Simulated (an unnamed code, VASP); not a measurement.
Given: the input of a run of the unnamed code on SbS2.

File input.yaml:

```yaml
crystal:
  lattice:
    - [-3.030715, 3.030715, 5.797597]
    - [3.030715, -3.030715, 5.797597]
    - [3.030715, 3.030715, -5.797597]
  atoms:
    - { symbol: Sb, position: [0.004646, -0.003785, 0.001462] }
    - { symbol: Sb, position: [0.755514, 0.251266, 0.511573] }
    - { symbol: S, position: [0.648624, 0.119873, 0.021174] }
    - { symbol: S, position: [0.369024, 0.343095, 0.459593] }
    - { symbol: S, position: [0.098134, 0.61431, 0.963993] }
    - { symbol: S, position: [0.8705, 0.896628, 0.513874] }
hamiltonian:
  xc: pbe
  pseudopotentials: { kind: paw }
kpoints:
  mp_grid: { grid: [6, 6, 6] }
scf:
  occupations: { method: fermi_dirac, width: 0.05 }
output:
  forces: true
  stress: true
  eigenvalues: true
```

Potentials or basis: unnamed-code PAW.

Run with:

```sh
$ dft run input.yaml --threads 2 --pin off --max-ram 5120MiB --backend cpu --events-out ev --progress --plain --runs-dir out
```

**Question.** Translate it to VASP 6.6.1. Potentials there: VASP PAW PBE potentials, release 64 (Sb, S).

**Answer.** As run (the cutoff follows the program's own potentials):

The input INCAR:

```
SYSTEM = SbS2
PREC = Accurate
ENCUT = 520
EDIFF = 1E-6
ISMEAR = -1
SIGMA = 0.05
LREAL = .FALSE.
LASPH = .TRUE.
NELM = 60
ALGO = Normal
ISIF = 2
LWAVE = .FALSE.
LCHARG = .FALSE.
GGA = PE
NBANDS = 26
```

File KPOINTS:

```
regular mesh
0
G
  6 6 6
  0 0 0
```

POSCAR

```
SbS2
1.0
   -3.0307150000      3.0307150000      5.7975970000
    3.0307150000     -3.0307150000      5.7975970000
    3.0307150000      3.0307150000     -5.7975970000
Sb S
2 4
Direct
    0.0046460000     -0.0037850000      0.0014620000
    0.7555140000      0.2512660000      0.5115730000
    0.6486240000      0.1198730000      0.0211740000
    0.3690240000      0.3430950000      0.4595930000
    0.0981340000      0.6143100000      0.9639930000
    0.8705000000      0.8966280000      0.5138740000
```

Potentials or basis: VASP PAW PBE potentials, release 64 (Sb, S).

Command:

```console
$ cat potpaw_PBE.64/Sb/POTCAR potpaw_PBE.64/S/POTCAR > POTCAR
$ mpirun -np 1 vasp_std > vasp.out
```

Both were run:

|  | VASP | unnamed code | unnamed code less VASP |
| --- | --- | --- | --- |
| gap on the k mesh at the Fermi level (eV) | none | none | - |
| pressure (GPa) | 0.4 | 0.5 | +0.04 |
| traceless stress, the component that is largest in VASP (GPa) | 1.03 | 1.00 | -0.030 |
| rms of the force components (eV/Å) | 0.312 | 0.306 | -0.0060 |

Atom by atom the forces differ by 0.007 eV/Å (rms over components). A gap of «none» marks a metal or a gap that the smearing closes. VASP's potentials hold 34 valence electrons a cell and the unnamed code's 54, so a difference there can come from the potentials and not from the codes.

Spin-orbit coupling is off throughout.

Time and hardware:

|  | unnamed code | VASP |
| --- | --- | --- |
| wall time | 21 s | not given |
| run on | 2 threads | 1 core |
| processor | Intel Xeon Platinum 8488C (Sapphire Rapids) | Intel Xeon Platinum 8559C (Emerald Rapids) |
| launch command | `dft run input.yaml --threads 2 --pin off --max-ram 5120MiB --backend cpu --events-out ev --progress --plain --runs-dir out` | `mpirun -np 1 vasp_std > vasp.out` |

Each time is that of a single run on a shared host, so it is rough. A time includes anything else that the run computed. The unnamed code was a development build. These times show the scale of the cost.
